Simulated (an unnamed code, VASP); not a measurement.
W: VASP beside the unnamed code

The input INCAR:

```
SYSTEM = W
ALGO = Fast ; EDIFF = 1E-6
ENCUT = 520 ; ISIF = 2
ISMEAR = 0 ; LASPH = .True.
LCHARG = .False. ; LREAL = .False.
LWAVE = .False. ; NBANDS = 13
NELM = 100 ; PREC = Accurate
SIGMA = 0.15
```

The input KPOINTS:

```
k-points
0
Gamma
  20 20 20
  0 0 0
```

The input POSCAR:

```
W
1.0
   -1.5942649354      1.5210356913      1.5210356913
    1.5210356913     -1.5942649354      1.5210356913
    1.5210356913      1.5210356913     -1.5942649354
W
1
Direct
    0.0000000000      0.0000000000      0.0000000000
```

Input for the unnamed code:

```yaml
crystal:
  lattice:
    - [-1.5942649354, 1.5210356913, 1.5210356913]
    - [1.5210356913, -1.5942649354, 1.5210356913]
    - [1.5210356913, 1.5210356913, -1.5942649354]
  atoms:
    - { symbol: W, position: [0.0, 0.0, 0.0] }
basis:
  ecutwfc: 420
kpoints:
  mp_grid: { grid: [20, 20, 20] }
hamiltonian:
  xc: lda
  pseudopotentials: { kind: paw, paw: { folder: soft_1 } }
scf:
  occupations: { method: gaussian, width: 0.15 }
output:
  forces: true
  stress: true
  eigenvalues: true
```

Change from the starting cell: equal engineering shear yz, xz and xy -0.0467, equal normal strain along x, y and z -0.0300.

Alike in both runs: task single point; functional LDA; k mesh 20 × 20 × 20; occupations gaussian, width 0.15 eV; no spin polarisation.

```csv
,VASP,unnamed code
version,VASP 6.6.1,unnamed code
potentials or method,"VASP PAW LDA potentials, release 64 (W_sv), cutoff 520 eV","scalar-relativistic, plane waves, PAW"
valence electrons in the cell,14,14
```

|  | VASP | unnamed code | unnamed code less VASP |
| --- | --- | --- | --- |
| gap on the k mesh at the Fermi level (eV) | none | none | - |
| pressure (GPa) | 42.4 | 39.5 | -2.96 |
| traceless stress, the component that is largest in VASP (GPa) | 12.41 | 12.05 | -0.363 |

LDA's correlation is that of Perdew and Zunger in VASP and of Perdew and Wang (1992) in the unnamed code. A gap of «none» marks a metal or a gap that the smearing closes. Both programs put the cell under a high pressure, so it lies far from rest at this level.

Neither program's run includes spin-orbit coupling.

Run times:

- unnamed code: 8.9 s of wall time on 1 thread of an Arm Neoverse V1, started by `dft run input.yaml --threads 1 --pin off --max-ram 2048MiB --backend cpu --events-out ev --progress --plain --runs-dir out`.

Each time is that of a single run on a shared host, so it is rough. A time includes anything else that the run computed. The unnamed code was a development build.
